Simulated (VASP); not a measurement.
# GaN (P6_3mc) in VASP: further runs

GaN is run at these levels: PBEsol, revPBE; tasks: single point, relaxation of cell and atoms.

Program: VASP 6.6.1. These are calculated values, not measurements. Logs are shortened: lines on timing, memory, paths and dates and some standing lists are left out, and cuts for length are marked.

### 1 The cell of the first run

It takes space group P6_3mc (No. 186, hexagonal). Conventional cell: a = 3.182 Å, b = 3.182 Å, c = 5.185 Å, α = 90.00°, β = 90.00°, γ = 120.00°. Within 2.6 Å of Ga (site symmetry 3m) lie 4 N at 1.95 Å. N (site symmetry 3m) has 4 Ga at 1.95 Å within 2.6 Å.

### 2 Single point, PBEsol

INCAR

```
PREC     = Accurate       # precision mode
ENCUT    = 520            # plane-wave cutoff, eV
EDIFF    = 1E-6           # SCF threshold, eV
ISMEAR   = 0              # smearing method
SIGMA    = 0.02           # smearing width, eV
LREAL    = F              # projectors in reciprocal space
LASPH    = T              # aspherical terms in the spheres
NELM     = 80             # most SCF steps
ALGO     = Normal         # electronic algorithm
ISIF     = 2              # what is computed and relaxed
LWAVE    = F              # write WAVECAR
LCHARG   = T              # write CHGCAR
GGA      = PS             # functional
LELF     = T              # ELF
LVHAR    = T            
NBANDS   = 26             # bands
```

KPOINTS

```
regular mesh
0
Gamma
  12 12 6
```

POSCAR

```
GaN
1.0
    3.1824709805      0.0000000000      0.0000000000
   -1.5912354902      2.7561007159      0.0000000000
    0.0000000000      0.0000000000      5.1853625407
Ga N
2 2
Direct
    0.6666666667      0.3333333333      0.4990712460
    0.3333333333      0.6666666667     -0.0009287540
    0.6666666667      0.3333333333      0.8758287540
    0.3333333333      0.6666666667      0.3758287540
```

Potentials or basis: VASP PAW PBE potentials, release 64 (Ga_d, N).

Started as:

```bash
cat potpaw_PBE.64/Ga_d/POTCAR potpaw_PBE.64/N/POTCAR > POTCAR
mpirun -np 1 vasp_std > vasp.out
```

OUTCAR:

```text
PREC = Accurate
   ENCUT = 520
   EDIFF = 1E-6
   ISMEAR = 0
   LREAL = F
   LASPH = T
   NELM = 80
   ISIF = 2
   GGA = PS

 ion  position               nearest neighbor table
   1  0.667  0.333  0.499-   4 1.95   4 1.95   4 1.95   3 1.95
   2  0.333  0.667  0.999-   3 1.95   3 1.95   3 1.95   4 1.95
   3  0.667  0.333  0.876-   2 1.95   2 1.95   2 1.95   1 1.95
   4  0.333  0.667  0.376-   1 1.95   1 1.95   1 1.95   2 1.95

  LATTYP: Found a hexagonal cell.
 ALAT       =     3.1824709805
 C/A-ratio  =     1.6293510836

  Lattice vectors:

 A1 = (   3.1824709805,   0.0000000000,   0.0000000000)
 A2 = (  -1.5912354902,   2.7561007159,   0.0000000000)
 A3 = (   0.0000000000,   0.0000000000,   5.1853625407)

Analysis of symmetry for initial positions (statically):
=====================================================================
 Subroutine PRICEL returns:
 Original cell was already a primitive cell.

 Routine SETGRP: Setting up the symmetry group for a
 hexagonal supercell.

 Subroutine GETGRP returns: Found 12 space group operations
 (whereof  6 operations were pure point group operations)
 out of a pool of 24 trial point group operations.

The static configuration has the point symmetry C_3v.
 The point group associated with its full space group is C_6v.

Analysis of symmetry for dynamics (positions and initial velocities):
=====================================================================
 Subroutine PRICEL returns:
 Original cell was already a primitive cell.

 Routine SETGRP: Setting up the symmetry group for a
 hexagonal supercell.

 Subroutine GETGRP returns: Found 12 space group operations
 (whereof  6 operations were pure point group operations)
 out of a pool of 24 trial point group operations.

The dynamic configuration has the point symmetry C_3v.
 The point group associated with its full space group is C_6v.

 Subroutine INISYM returns: Found 12 space group operations
 (whereof  6 operations are pure point group operations),
 and found     1 'primitive' translations

----------------------------------------------------------------------------------------

                                     Primitive cell

  volume of cell :      45.4819

  direct lattice vectors                    reciprocal lattice vectors
     3.182470981  0.000000000  0.000000000     0.314221247  0.181415722  0.000000000
    -1.591235490  2.756100716  0.000000000     0.000000000  0.362831443  0.000000000
     0.000000000  0.000000000  5.185362541     0.000000000  0.000000000  0.192850547

[... 88 lines left out ...]
   LREAL  =      F    real-space projection
   EDIFFG = 0.1E-04   stopping-criterion for IOM
   NSW    =      0    number of steps for IOM
   IBRION =     -1    ionic relax: 0-MD 1-quasi-New 2-CG
   NFREE  =      0    steps in history (QN), initial steepest desc. (CG)
   ISIF   =      2    stress and relaxation
   ISYM   =      2    0-nonsym 1-usesym 2-fastsym
   POTIM  = 0.5000    time-step for ionic-motion
   TEBEG  =    0.0;   TEEND  =   0.0 temperature during run
   PSTRESS=    0.0 pullay stress
   NELECT =      36.0000    total number of electrons
   NUPDOWN=      -1.0000    fix difference up-down
   EMIN   =  10.00;   EMAX   =-10.00  energy-range for DOS
   EFERMI =   0.00;   METHOD = LEGACY
   ISMEAR =     0;   SIGMA  =   0.02  broadening in eV -4-tet -1-fermi 0-gaus
   EFERMI_NEDOS =   21; number of points for ismear=-14 and -15
   IALGO  =     38    algorithm
   IMIX   =      4    mixing-type and parameters
     AMIX     =   0.40;   BMIX     =  1.00
     AMIX_MAG =   1.60;   BMIX_MAG =  1.00
  volume/ion in A,a.u.               =      11.37        76.73
  Fermi-wavevector in a.u.,A,eV,Ry     =   1.514361  2.861728 31.202098  2.293290
  Thomas-Fermi vector in A             =   2.624029
   LORBIT       =      0    0 simple, 1 ext, 2 COOP (PROOUT), +10 PAW based schemes
   GGA     = PS    functional components
   LHFCALC =     F    Hartree Fock is set to
   AEXX    =    0.0000 exact exchange contribution
   IVDW    =     0    specifies the selected vdW correction
   LEPSILON=     F    determine dielectric tensor
   LRPA    =     F    only Hartree local field effects (RPA)
 non-spin polarized calculation
 Gauss-broadening in eV      SIGMA  =   0.02
  energy-cutoff  :      520.00
  volume of cell :       45.48
 maximum number of plane-waves:      1248
 NGX is ok and might be reduce to    24
   NGX = 11   NGY = 11   NGZ = 19

 number of electron      35.9999993 magnetization

 Free energy of the ion-electron system (eV)
  ---------------------------------------------------
  ext. energy  EPLUGINS =         0.00000000
  ---------------------------------------------------
  free energy    TOTEN  =       -26.26860794 eV

  energy without entropy =      -26.26860794  energy(sigma->0) =      -26.26860794

 E-fermi :   5.3754     XC(G=0): -11.9289

 val. band max:        5.2368106391   @ k =   0.0000   0.0000   0.0000
 cond. band min:       7.1317741857   @ k =   0.0000   0.0000   0.0000
 fundamental gap:      1.8949635467
 Fermi energy:         5.3754307856

 k-point     1 :       0.0000    0.0000    0.0000
  band No.  band energies     occupation
      1     -10.7807      2.00000
      2      -9.8121      2.00000
      3      -8.1683      2.00000
      4      -8.1530      2.00000
      5      -8.1530      2.00000
      6      -8.0903      2.00000
[... 685 lines left out ...]
     25      16.4720      0.00000
     26      18.2664      0.00000

 [... further k-points ...]

------------------------ aborting loop because EDIFF is reached ----------------------------------------

  FORCE on cell =-STRESS in cart. coord.  units (eV):
  Direction    XX          YY          ZZ          XY          YZ          ZX
  --------------------------------------------------------------------------------------
  -------------------------------------------------------------------------------------
  Total       -0.0289653     -0.0289653     -0.0422694     -0.0000000      0.0000000     -0.0000000
  in kB       -1.0203514     -1.0203514     -1.4890103     -0.0000000      0.0000000     -0.0000000
  external PRESSURE =      -1.1765711 kB  Pullay stress =       0.0000000 kB

 VOLUME and BASIS-vectors are now :
 -----------------------------------------------------------------------------
  energy-cutoff  :      520.00
  volume of cell :       45.48
      direct lattice vectors                 reciprocal lattice vectors
     3.182470981  0.000000000  0.000000000     0.314221247  0.181415722  0.000000000
    -1.591235490  2.756100716  0.000000000     0.000000000  0.362831443  0.000000000
     0.000000000  0.000000000  5.185362541     0.000000000  0.000000000  0.192850547

 POSITION                                       TOTAL-FORCE (eV/Angst)
 -----------------------------------------------------------------------------------
      1.59124      0.91870      2.58787        -0.000000     -0.000000      0.008571
     -0.00000      1.83740      5.18055         0.000000      0.000000      0.008571
      1.59124      0.91870      4.54149        -0.000000      0.000000     -0.008571
     -0.00000      1.83740      1.94881         0.000000     -0.000000     -0.008571
 -----------------------------------------------------------------------------------
    total drift:                               -0.000001     -0.000001     -0.000689

  FREE ENERGIE OF THE ION-ELECTRON SYSTEM (eV)
  ---------------------------------------------------
  free  energy   TOTEN  =       -26.2686079413 eV

  energy  without entropy=      -26.2686079413  energy(sigma->0) =      -26.26860794
```

OSZICAR:

```text
N       E                     dE             d eps       ncg     rms          rms(c)
DAV:   1     0.276367788879E+03    0.27637E+03   -0.17575E+04  4348   0.257E+03
DAV:   2     0.614784482975E+01   -0.27022E+03   -0.25458E+03  4280   0.488E+02
DAV:   3    -0.287356805900E+02   -0.34884E+02   -0.34378E+02  4758   0.142E+02
DAV:   4    -0.298881535469E+02   -0.11525E+01   -0.11478E+01  4644   0.278E+01
DAV:   5    -0.299127976808E+02   -0.24644E-01   -0.24615E-01  4886   0.400E+00    0.102E+01
DAV:   6    -0.262607485588E+02    0.36520E+01   -0.87073E+00  6508   0.487E+01    0.309E+00
DAV:   7    -0.263118075856E+02   -0.51059E-01   -0.12287E+00  4194   0.802E+00    0.262E+00
DAV:   8    -0.262888424430E+02    0.22965E-01   -0.18774E-01  6544   0.499E+00    0.113E+00
DAV:   9    -0.262681460212E+02    0.20696E-01   -0.57212E-02  6312   0.387E+00    0.355E-01
DAV:  10    -0.262686781679E+02   -0.53215E-03   -0.55122E-03  4146   0.503E-01    0.126E-01
DAV:  11    -0.262686189444E+02    0.59224E-04   -0.52480E-04  5956   0.443E-01    0.670E-02
DAV:  12    -0.262686316425E+02   -0.12698E-04   -0.68904E-05  4170   0.563E-02    0.862E-02
DAV:  13    -0.262686128422E+02    0.18800E-04   -0.19382E-05  4490   0.456E-02    0.530E-02
DAV:  14    -0.262686084787E+02    0.43635E-05   -0.10126E-05  5784   0.239E-02    0.235E-02
DAV:  15    -0.262686079413E+02    0.53735E-06   -0.72375E-07  2586   0.856E-03
   1 F= -.26268608E+02 E0= -.26268608E+02  d E =-.357996E-25
```

Wall time 2.8 min (1 thread of AMD EPYC 7R13, shared host); peak memory 0.18 GiB.

What came out:

| Item | Value |
| --- | --- |
| Free energy | -26.2686 eV |
| Pressure | -0.1 GPa |
| Largest force | 0.009 eV/Å |
| Band gap on the k mesh | 1.90 eV, direct |

Forces on the atoms (eV/Å):
```
Ga   0.000  0.000  0.009
Ga   0.000  0.000  0.009
N    0.000  0.000 -0.009
N    0.000  0.000 -0.009
```

Caveat: the PAW data sets were made with another functional, which shifts forces and pressure a little.

### 3 Single point, revPBE

INCAR

```
  PREC = Accurate
  ENCUT = 520
  EDIFF = 1E-6
  ISMEAR = 1
  SIGMA = 0.02
  LREAL = False
  LASPH = True
  NELM = 100
  ALGO = Normal
  ISIF = 2
  LWAVE = False
  LCHARG = True
  GGA = RE
  LELF = True
  LVHAR = True
  NBANDS = 26
```

KPOINTS is that of step 2.

POSCAR is that of step 2.

Potentials or basis: VASP PAW PBE potentials, release 64 (Ga_d, N).

Started as:

```bash
cat potpaw_PBE.64/Ga_d/POTCAR potpaw_PBE.64/N/POTCAR > POTCAR
mpirun -np 1 vasp_std > vasp.out
```

Run time: 3.2 min. Hardware: 1 thread of AMD EPYC 7R13, shared host; peak memory 0.18 GiB.

Results (log left out):

```
Free energy            : -22.8805 eV
Pressure               : 9.1 GPa
Largest force          : 0.007 eV/Å
Band gap on the k mesh : 1.99 eV, direct
```

Forces in eV/Å, atoms in the order of the input:
```
Ga   0.000  0.000  0.007
Ga   0.000  0.000  0.007
N    0.000  0.000 -0.007
N    0.000  0.000 -0.007
```

Stress tensor (GPa, compression positive):
```
9.19 0.00 0.00
0.00 9.19 0.00
0.00 0.00 9.05
```

Levels at points of the mesh, in eV from the valence-band top:
```
           k point  band 14  band 15  band 16  band 17  band 18  band 19  band 20  band 21  band 22  band 23
(0.00, 0.00, 0.00)    -1.03    -1.03    -0.04     0.00     0.00     1.99     4.34     9.30     9.98     9.98
(0.50, 0.00, 0.00)    -5.29    -4.20    -2.74    -2.20    -1.00     5.15     5.64     6.12     8.70    10.45
(0.00, 0.00, 0.50)    -3.84    -0.53    -0.53    -0.53    -0.53     4.33     4.33     8.56     8.56    10.49
(0.50, 0.00, 0.50)    -6.59    -1.94    -1.94    -1.89    -1.89     4.48     4.48     7.85     7.85    10.07
```

Caveat: the PAW data sets were made with another functional, which shifts forces and pressure a little. A hybrid or GW would open this gap; revPBE tends to underestimate it.

### 4 Relaxation of cell and atoms, PBEsol

INCAR

```
ALGO = Normal ; EDIFF = 1E-6
EDIFFG = -0.01 ; ENCUT = 600
GGA = PS ; IBRION = 2
ISIF = 3 ; ISMEAR = 0
LASPH = True ; LCHARG = False
LREAL = False ; LWAVE = False
NELM = 60 ; NSW = 80
PREC = Accurate ; SIGMA = 0.02
```

KPOINTS

```
k-points
0
Gamma
  12 12 6
```

POSCAR

```
GaN
1.0
    3.1826155730      0.0000000000      0.0000000000
   -1.5913077865      2.7562259367      0.0000000000
    0.0000000000      0.0000000000      5.1841485336
Ga N
2 2
Direct
    0.6666666667      0.3333333333      0.4990128876
    0.3333333333      0.6666666667     -0.0009871124
    0.6666666667      0.3333333333      0.8758871124
    0.3333333333      0.6666666667      0.3758871124
```

Started as:

```bash
cat potpaw_PBE.64/Ga_d/POTCAR potpaw_PBE.64/N/POTCAR > POTCAR
mpirun -np 1 vasp_std > vasp.out
```

Run time: 7.1 min. Hardware: 1 thread of AMD EPYC 7R13, shared host; peak memory 0.21 GiB.

The run converged. Its results:

| Quantity | Value |
| --- | --- |
| Free energy | -26.2723 eV |
| Relaxed volume | 11.35 Å³/atom |
| Relaxed cell | a = 3.181 Å, b = 3.181 Å, c = 5.181 Å, α = 90.00°, β = 90.00°, γ = 120.00° |
| Space group after relaxing (to 0.05 Å) | P6_3mc (No. 186) |
| Energy gained by relaxing | 0.0 meV/atom |
| Ionic steps | 3 |
| Pressure after relaxing | 0.0 GPa |
| Largest force after relaxing | 0.005 eV/Å |
| Band gap on the k mesh | 1.91 eV, direct |

Forces in eV/Å, atoms in the order of the input:
```
Ga   0.000  0.000  0.005
Ga   0.000  0.000  0.005
N    0.000  0.000 -0.005
N    0.000  0.000 -0.005
```

Final structure:
```xyz
4
Lattice="3.1806 0.0000 0.0000 -1.5903 2.7545 0.0000 0.0000 0.0000 5.1809" Properties=species:S:1:pos:R:3 pbc="T T T"
Ga    1.5903    0.9182    2.5857
Ga    0.0000    1.8363    5.1761
N     1.5903    0.9182    4.5375
N     0.0000    1.8363    1.9471
```

Levels at points of the mesh, in eV from the valence-band top:
| k point | band 15 | band 16 | band 17 | band 18 | band 19 | band 20 | band 21 | band 22 |
| --- | --- | --- | --- | --- | --- | --- | --- | --- |
| (0.00, 0.00, 0.00) | -1.05 | -0.04 | 0.00 | 0.00 | 1.91 | 4.22 | 9.13 | 9.83 |
| (0.50, 0.00, 0.00) | -4.28 | -2.79 | -2.26 | -1.02 | 4.95 | 5.53 | 5.96 | 8.59 |
| (0.00, 0.00, 0.50) | -0.54 | -0.54 | -0.54 | -0.54 | 4.23 | 4.23 | 8.39 | 8.39 |
| (0.50, 0.00, 0.50) | -1.98 | -1.98 | -1.93 | -1.93 | 4.31 | 4.31 | 7.72 | 7.72 |

Caveat: the PAW data sets were made with another functional, which shifts forces and pressure a little.

### 5 Single point, PBEsol

INCAR

```
SYSTEM = GaN
  ALGO = Normal
  EDIFF = 1E-6
  ENCUT = 520
  GGA = PS
  ISIF = 2
  ISMEAR = 0
  LASPH = .TRUE.
  LCHARG = .FALSE.
  LREAL = .FALSE.
  LWAVE = .FALSE.
  NBANDS = 46
  NELM = 80
  PREC = Accurate
  SIGMA = 0.1
```

KPOINTS

```
k-points
0
G
  10 6 6
  0 0 0
```

POSCAR

```
GaN
1.0
    1.5912354902      2.7561007159      0.0000000000
    0.0000000000      0.0000000000      5.1853625407
    4.7737064707     -2.7561007159      0.0000000000
Ga N
4 4
Direct
    0.5000000000      0.4990712460      0.1666666667
    0.0000000000      0.4990712460      0.6666666667
    0.5000000000     -0.0009287540      0.8333333333
    0.0000000000     -0.0009287540      0.3333333333
    0.5000000000      0.8758287540      0.1666666667
    0.0000000000      0.8758287540      0.6666666667
    0.5000000000      0.3758287540      0.8333333333
    0.0000000000      0.3758287540      0.3333333333
```

Started as:

```bash
cat potpaw_PBE.64/Ga_d/POTCAR potpaw_PBE.64/N/POTCAR > POTCAR
mpirun -np 1 vasp_std > vasp.out
```

Wall time 11 min (1 thread of AMD EPYC 7R13, shared host); peak memory 0.37 GiB.

The run converged. Its results:

```
Free energy            : -52.5373 eV
Pressure               : -0.2 GPa
Largest force          : 0.009 eV/Å
Band gap on the k mesh : 1.90 eV
```

Forces on the atoms (eV/Å):
```
Ga   0.000  0.000  0.009
Ga   0.000  0.000  0.009
Ga   0.000  0.000  0.009
Ga   0.000  0.000  0.009
N    0.000  0.000 -0.009
N    0.000  0.000 -0.009
N    0.000  0.000 -0.009
N    0.000  0.000 -0.009
```

Levels at points of the mesh, in eV from the valence-band top:
| k point | band 33 | band 34 | band 35 | band 36 | band 37 | band 38 | band 39 | band 40 |
| --- | --- | --- | --- | --- | --- | --- | --- | --- |
| (0.00, 0.00, 0.00) | -1.02 | -0.04 | 0.00 | 0.00 | 1.90 | 4.21 | 4.95 | 5.52 |
| (0.50, 0.00, 0.00) | -2.13 | -2.13 | -1.95 | -1.95 | 5.62 | 5.62 | 6.64 | 6.64 |
| (0.00, 0.50, 0.00) | -0.54 | -0.54 | -0.54 | -0.54 | 4.22 | 4.22 | 4.30 | 4.30 |
| (0.50, 0.50, 0.00) | -1.67 | -1.67 | -1.67 | -1.67 | 5.77 | 5.77 | 5.77 | 5.77 |
| (0.00, 0.00, 0.50) | -0.72 | -0.72 | -0.51 | -0.51 | 4.25 | 4.25 | 5.88 | 5.88 |
| (0.50, 0.00, 0.50) | -2.25 | -2.25 | -1.02 | -1.02 | 4.95 | 4.95 | 5.52 | 5.52 |
| (0.00, 0.50, 0.50) | -1.31 | -1.31 | -1.31 | -1.31 | 5.17 | 5.17 | 5.17 | 5.17 |
| (0.50, 0.50, 0.50) | -1.92 | -1.92 | -1.92 | -1.92 | 4.30 | 4.30 | 4.30 | 4.30 |

Caveat: the PAW data sets were made with another functional, which shifts forces and pressure a little.

### 6 The runs side by side

| task | level | cell | k mesh | cutoff (eV) | smearing | gap on the mesh (eV) | pressure (GPa) | largest force (eV/Å) |
| --- | --- | --- | --- | --- | --- | --- | --- | --- |
| single point | PBEsol | a = 3.182, b = 3.182, c = 5.185 Å, angles 90.0, 90.0, 120.0°, 4 atoms | 12 × 12 × 6 | 520 | gaussian 0.02 eV | 1.90 | -0.1 | 0.01 |
| single point | revPBE | a = 3.182, b = 3.182, c = 5.185 Å, angles 90.0, 90.0, 120.0°, 4 atoms | 12 × 12 × 6 | 520 | methfessel-paxton 0.02 eV | 1.99 | 9.1 | 0.01 |
| relaxation of cell and atoms | PBEsol | relaxed from a = 3.183, b = 3.183, c = 5.184 Å, angles 90.0, 90.0, 120.0°, 4 atoms | 12 × 12 × 6 | 600 | gaussian 0.02 eV | 1.91 | 0.0 | 0.01 |
| single point | PBEsol | a = 3.182, b = 5.185, c = 5.512 Å, 8 atoms | 10 × 6 × 6 | 520 | gaussian 0.1 eV | 1.90 | -0.2 | 0.01 |

Alike in all rows: potentials or basis VASP PAW PBE potentials, release 64 (Ga_d, N); no spin polarisation.

Caveats: the PAW data sets were made with another functional, which shifts forces and pressure a little.

Absolute energies hang on the potentials; compare differences alone.
